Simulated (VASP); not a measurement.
A run of VASP 6.6.1:

Contents of INCAR:

```
SYSTEM = PbSe
PREC = Accurate ; ENCUT = 500
EDIFF = 1E-6 ; ISMEAR = 0
SIGMA = 0.02 ; LREAL = .False.
LASPH = .True. ; NELM = 120
ALGO = Normal ; ISIF = 2
LWAVE = .False. ; LCHARG = .False.
GGA = PE ; NBANDS = 17
GGA_COMPAT = .False.
```

The input KPOINTS:

```
Automatic mesh
0
Gamma
  10 10 10
  0 0 0
```

POSCAR

```
PbSe
1.0
    0.0000000000      3.1087319932      3.1087319932
    3.1087319932      0.0000000000      3.1087319932
    3.1087319932      3.1087319932      0.0000000000
Pb Se
1 1
Direct
    0.0000000000      0.0000000000      0.0000000000
    0.5000000000      0.5000000000      0.5000000000
```

Potentials or basis: VASP PAW PBE potentials, release 64 (Pb_d, Se).

Command:

```sh
$ cat potpaw_PBE.64/Pb_d/POTCAR potpaw_PBE.64/Se/POTCAR > POTCAR
$ mpirun -np 1 vasp_std > vasp.out
```

Hardware: 1 thread of Intel(R) Xeon(R) Processor (Emerald Rapids), on a shared host.

**Question.** Estimate the wall time of this run.

**Answer.** It took 43 s on 1 thread of Intel(R) Xeon(R) Processor (Emerald Rapids), on a shared host, peak memory 0.2 GiB. Counts: scf iterations 12, k points 47.
